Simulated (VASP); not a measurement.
# CeCuSe3 (I4mm) in VASP: notebook, part 2 of 2

VASP 6.6.1. The steps go on from the part before.

## (4) Single point, PBE

Input file INCAR:

```
  ALGO = Normal
  EDIFF = 1E-6
  ENCUT = 520
  GGA = PE
  ISIF = 2
  ISMEAR = 1
  ISYM = 0
  LASPH = T
  LCHARG = T
  LELF = T
  LREAL = F
  LVHAR = T
  LWAVE = F
  NBANDS = 28
  NELM = 100
  PREC = Accurate
  SIGMA = 0.0893
```

Input file KPOINTS:

```
k-points
0
Gamma
  4 4 4
```

Input file POSCAR:

```
CeCuSe3
1.0
    0.0000000000      4.6487720000      0.0000000000
    4.6487720000      0.0000000000      0.0000000000
    2.3243860000      2.3243860000     -5.7100010000
Ce Cu Se
1 1 3
Direct
    0.1365000000      0.1365000000      0.7270000000
    0.5221000000      0.5221000000      0.9558000000
    0.8858000000      0.3858000000      0.2284000000
    0.3858000000      0.8858000000      0.2284000000
    0.7504000000      0.7504000000      0.4992000000
```

Potentials or basis: VASP PAW PBE potentials, release 64 (Ce, Cu, Se).

Started as:

```bash
> cat potpaw_PBE.64/Ce/POTCAR potpaw_PBE.64/Cu/POTCAR potpaw_PBE.64/Se/POTCAR > POTCAR
> mpirun -np 1 vasp_std > vasp.out
```

OUTCAR:

```text
EDIFF = 1E-6
   ENCUT = 520
   GGA = PE
   ISIF = 2
   ISMEAR = 1
   ISYM = 0
   LASPH = T
   LREAL = F
   NELM = 100
   PREC = Accurate

 ion  position               nearest neighbor table
   1  0.136  0.136  0.727-
   2  0.522  0.522  0.956-   5 2.61
   3  0.886  0.386  0.228-   5 2.79   5 2.79
   4  0.386  0.886  0.228-   5 2.79   5 2.79
   5  0.750  0.750  0.499-   2 2.61   3 2.79   4 2.79   3 2.79   4 2.79

IMPORTANT INFORMATION: All symmetrisations will be switched off!
NOSYMM: (Re-)initialisation of all symmetry stuff for point group C_1.

----------------------------------------------------------------------------------------

                                     Primitive cell

  volume of cell :     123.3993

  direct lattice vectors                    reciprocal lattice vectors
     0.000000000  4.648772000  0.000000000     0.000000000  0.215110571  0.087565659
     4.648772000  0.000000000  0.000000000     0.215110571  0.000000000  0.087565659
     2.324386000  2.324386000 -5.710001000     0.000000000  0.000000000 -0.175131318

  length of vectors
     4.648772000  4.648772000  6.588600153     0.232250517  0.232250517  0.175131318

  position of ions in fractional coordinates (direct lattice)
     0.136500000  0.136500000  0.727000000
     0.522100000  0.522100000  0.955800000
     0.885800000  0.385800000  0.228400000
     0.385800000  0.885800000  0.228400000
     0.750400000  0.750400000  0.499200000

  ion indices of the primitive-cell ions
   primitive index   ion index
                 1           1
                 2           2
                 3           3
                 4           4
                 5           5

----------------------------------------------------------------------------------------

 KPOINTS: k-points

Automatic generation of k-mesh.
 Grid dimensions read from file:
 generate k-points for:    4    4    4

 Generating k-lattice:

  Cartesian coordinates                     Fractional coordinates (reciprocal lattice)
     0.000000000  0.053777643  0.021891415     0.250000000  0.000000000  0.000000000
     0.053777643  0.000000000  0.021891415     0.000000000  0.250000000  0.000000000
     0.000000000  0.000000000 -0.043782829     0.000000000  0.000000000  0.250000000

  Length of vectors
     0.058062629  0.058062629  0.043782829

  Shift w.r.t. Gamma in fractional coordinates (k-lattice)
     0.000000000  0.000000000  0.000000000

 Subroutine IBZKPT returns following result:
 ===========================================

 Found     36 irreducible k-points:

 Following reciprocal coordinates:
            Coordinates               Weight
  0.000000  0.000000  0.000000      1.000000
  0.250000  0.000000 -0.000000      2.000000
  0.000000 -0.250000 -0.250000      2.000000
 -0.250000  0.000000 -0.250000      2.000000
  0.000000  0.250000 -0.000000      2.000000
  0.500000  0.000000 -0.000000      1.000000
[... 16 lines left out ...]
  0.250000  0.250000  0.250000      2.000000
  0.500000  0.500000 -0.000000      1.000000
 [... further k-points ...]
   k-points           NKPTS =     36   k-points in BZ     NKDIM =     36   number of bands    NBANDS=     28
   number of dos      NEDOS =    301   number of ions     NIONS =      5
   total plane-waves  NPLWV =  64800
   dimension x,y,z NGX =    36 NGY =   36 NGZ =   50
   dimension x,y,z NGXF=    72 NGYF=   72 NGZF=  100
   ions per type =               1   1   3
   NGX,Y,Z   is equivalent  to a cutoff of  12.87, 12.87, 12.62 a.u.
   NGXF,Y,Z  is equivalent  to a cutoff of  25.75, 25.75, 25.23 a.u.
 SYSTEM =  unknown system
   PREC   = accura    normal or accurate (medium, high low for compatibility)
   ISTART =      0    job   : 0-new  1-cont  2-samecut
   ICHARG =      2    charge: 1-file 2-atom 10-const
   ISPIN  =      1    spin polarized calculation?
   LNONCOLLINEAR =      F non collinear calculations
   LSORBIT =      F    spin-orbit coupling
   LASPH  =      T    aspherical Exc in radial PAW
   ENCUT  =  520.0 eV  38.22 Ry    6.18 a.u.   8.64  8.64 12.25*2*pi/ulx,y,z
   NELM   =    100;   NELMIN=  2; NELMDL= -5     # of ELM steps
   EDIFF  = 0.1E-05   stopping-criterion for ELM
   LREAL  =      F    real-space projection
   EDIFFG = 0.1E-04   stopping-criterion for IOM
   NSW    =      0    number of steps for IOM
   IBRION =     -1    ionic relax: 0-MD 1-quasi-New 2-CG
   NFREE  =      0    steps in history (QN), initial steepest desc. (CG)
   ISIF   =      2    stress and relaxation
   ISYM   =      0    0-nonsym 1-usesym 2-fastsym
   POTIM  = 0.5000    time-step for ionic-motion
   TEBEG  =    0.0;   TEEND  =   0.0 temperature during run
   PSTRESS=    0.0 pullay stress
   NELECT =      41.0000    total number of electrons
   NUPDOWN=      -1.0000    fix difference up-down
   EMIN   =  10.00;   EMAX   =-10.00  energy-range for DOS
   EFERMI =   0.00;   METHOD = LEGACY
   ISMEAR =     1;   SIGMA  =   0.09  broadening in eV -4-tet -1-fermi 0-gaus
   EFERMI_NEDOS =   21; number of points for ismear=-14 and -15
   IALGO  =     38    algorithm
   IMIX   =      4    mixing-type and parameters
     AMIX     =   0.40;   BMIX     =  1.00
     AMIX_MAG =   1.60;   BMIX_MAG =  1.00
  volume/ion in A,a.u.               =      24.68       166.55
  Fermi-wavevector in a.u.,A,eV,Ry     =   1.133875  2.142713 17.492640  1.285673
  Thomas-Fermi vector in A             =   2.270578
   LORBIT       =      0    0 simple, 1 ext, 2 COOP (PROOUT), +10 PAW based schemes
   GGA     = PE    functional components
   LHFCALC =     F    Hartree Fock is set to
   AEXX    =    0.0000 exact exchange contribution
   IVDW    =     0    specifies the selected vdW correction
   LEPSILON=     F    determine dielectric tensor
   LRPA    =     F    only Hartree local field effects (RPA)
 non-spin polarized calculation
 Methfessel and Paxton  Order N= 1 SIGMA  =   0.09
  energy-cutoff  :      520.00
  volume of cell :      123.40
 maximum number of plane-waves:      3413
 NGX is ok and might be reduce to    36
   NGX = 17   NGY = 17   NGZ = 25

 number of electron      41.0000008 magnetization

 Free energy of the ion-electron system (eV)
  ---------------------------------------------------
  ext. energy  EPLUGINS =         0.00000000
  ---------------------------------------------------
  free energy    TOTEN  =       -20.70817016 eV

  energy without entropy =      -20.72619983  energy(sigma->0) =      -20.71418005

 E-fermi :   5.2246     XC(G=0):  -9.8959

 val. band max:        5.2220042014   @ k =  -0.2500  -0.2500   0.2500
 cond. band min:       5.2474502696   @ k =   0.0000   0.0000   0.0000
 fundamental gap:      0.0254460682
 Fermi energy:         5.2245533205

 k-point     1 :       0.0000    0.0000    0.0000
  band No.  band energies     occupation
      1     -30.1620      2.00000
      2     -12.9190      2.00000
      3     -12.9188      2.00000
      4     -12.9169      2.00000
      5      -9.7225      2.00000
      6      -6.7116      2.00000
[... 20 lines left out ...]
     27       5.9624     -0.00000
     28       5.9624     -0.00000

 k-point     2 :       0.2500    0.0000   -0.0000
  band No.  band energies     occupation
      1     -30.1602      2.00000
      2     -12.9752      2.00000
      3     -12.9144      2.00000
      4     -12.9127      2.00000
      5      -9.4206      2.00000
      6      -7.2036      2.00000
[... 20 lines left out ...]
     27       5.5092     -0.00006
     28       5.6092     -0.00000

 k-point     3 :       0.0000   -0.2500   -0.2500
  band No.  band energies     occupation
      1     -30.1602      2.00000
      2     -12.9751      2.00000
      3     -12.9145      2.00000
      4     -12.9127      2.00000
      5      -9.4206      2.00000
      6      -7.2037      2.00000
[... 616 lines left out ...]
      3     -12.9554      2.00000
      4     -12.9028      2.00000
      5      -9.1668      2.00000
      6      -7.2825      2.00000
[... 20 lines left out ...]
     27       5.5848     -0.00000
     28       6.1742     -0.00000

 k-point    24 :       0.5000    0.5000   -0.0000
  band No.  band energies     occupation
      1     -30.1557      2.00000
      2     -12.9993      2.00000
      3     -12.9915      2.00000
      4     -12.8930      2.00000
      5      -8.1988      2.00000
      6      -7.7287      2.00000
[... 20 lines left out ...]
     27       5.6100     -0.00000
     28       6.1466     -0.00000

 [... further k-points ...]

------------------------ aborting loop because EDIFF is reached ----------------------------------------

  FORCE on cell =-STRESS in cart. coord.  units (eV):
  Direction    XX          YY          ZZ          XY          YZ          ZX
  --------------------------------------------------------------------------------------
  -------------------------------------------------------------------------------------
  Total       -1.2904259     -1.2912686     -8.7806014      0.0006331      0.0008363     -0.0022508
  in kB      -16.7544807    -16.7654227   -114.0045454      0.0082196      0.0108578     -0.0292235
  external PRESSURE =     -49.1748162 kB  Pullay stress =       0.0000000 kB

 VOLUME and BASIS-vectors are now :
 -----------------------------------------------------------------------------
  energy-cutoff  :      520.00
  volume of cell :      123.40
      direct lattice vectors                 reciprocal lattice vectors
     0.000000000  4.648772000  0.000000000     0.000000000  0.215110571  0.087565659
     4.648772000  0.000000000  0.000000000     0.215110571  0.000000000  0.087565659
     2.324386000  2.324386000 -5.710001000     0.000000000  0.000000000 -0.175131318

 POSITION                                       TOTAL-FORCE (eV/Angst)
 -----------------------------------------------------------------------------------
      2.32439      2.32439     -4.15117        -0.000624     -0.000046      0.049970
      4.64877      4.64877     -5.45762         0.000153     -0.000080     -0.094180
      2.32439      4.64877     -1.30416         0.000215      0.000051      1.889072
      4.64877      2.32439     -1.30416         0.000109      0.000022      1.889376
      4.64877      4.64877     -2.85043         0.000147      0.000052     -3.734237
 -----------------------------------------------------------------------------------
    total drift:                               -0.000992     -0.000085      0.000138

  FREE ENERGIE OF THE ION-ELECTRON SYSTEM (eV)
  ---------------------------------------------------
  free  energy   TOTEN  =       -20.7081701562 eV

  energy  without entropy=      -20.7261998335  energy(sigma->0) =      -20.71418005
```

OSZICAR:

```text
N       E                     dE             d eps       ncg     rms          rms(c)
DAV:   1     0.329990067547E+03    0.32999E+03   -0.16669E+04  2016   0.157E+03
DAV:   2     0.314828265123E+02   -0.29851E+03   -0.28717E+03  2284   0.322E+02
DAV:   3    -0.180573666770E+02   -0.49540E+02   -0.45970E+02  2556   0.134E+02
DAV:   4    -0.225851086984E+02   -0.45277E+01   -0.41693E+01  3260   0.374E+01
[... 12 lines left out ...]
DAV:  81    -0.207081783369E+02    0.19944E-04   -0.69709E-05  3184   0.448E-02    0.477E-02
DAV:  82    -0.207081765180E+02    0.18189E-05   -0.19911E-05  2224   0.157E-02    0.427E-02
DAV:  83    -0.207081726174E+02    0.39006E-05   -0.60300E-06  1116   0.993E-03    0.256E-02
DAV:  84    -0.207081706659E+02    0.19515E-05   -0.39186E-06  1220   0.143E-02    0.129E-02
DAV:  85    -0.207081701562E+02    0.50969E-06   -0.16866E-06  1252   0.842E-03
   1 F= -.20708170E+02 E0= -.20714180E+02  d E =0.180297E-01
```

It took 12 min on 1 thread of Intel Xeon Platinum 8375C at 2.90GHz (Ice Lake), shared host; peak memory 0.34 GiB.

What came out:

```yaml
Free_energy: -20.7082 eV
Pressure: -4.9 GPa
Largest_force: 3.734 eV/Å
Band_gap_on_the_k_mesh: zero (an odd number of electrons rules out a gap without spin polarisation)
```

Forces on the atoms (eV/Å):
```
Ce  -0.001  0.000  0.050
Cu   0.000  0.000 -0.094
Se   0.000  0.000  1.889
Se   0.000  0.000  1.889
Se   0.000  0.000 -3.734
```

Stress tensor (GPa, compression positive):
```
 -1.68   0.00   0.00
  0.00  -1.68   0.00
  0.00   0.00 -11.40
```

Caveat: the k points lie up to 0.36 Å⁻¹ apart, too coarse for converged energies and pressures of a metal; spin-orbit coupling is left out, which moves the levels of the heavy elements; the run has no spin polarisation; semilocal functionals describe open f shells poorly, which spoils levels, moments and volumes; forces of over 1 eV/Å act on the atoms, so gaps and moduli don't describe the material at rest. Spin polarisation is off, so any magnetic state and its effect on volume and gap are missing.
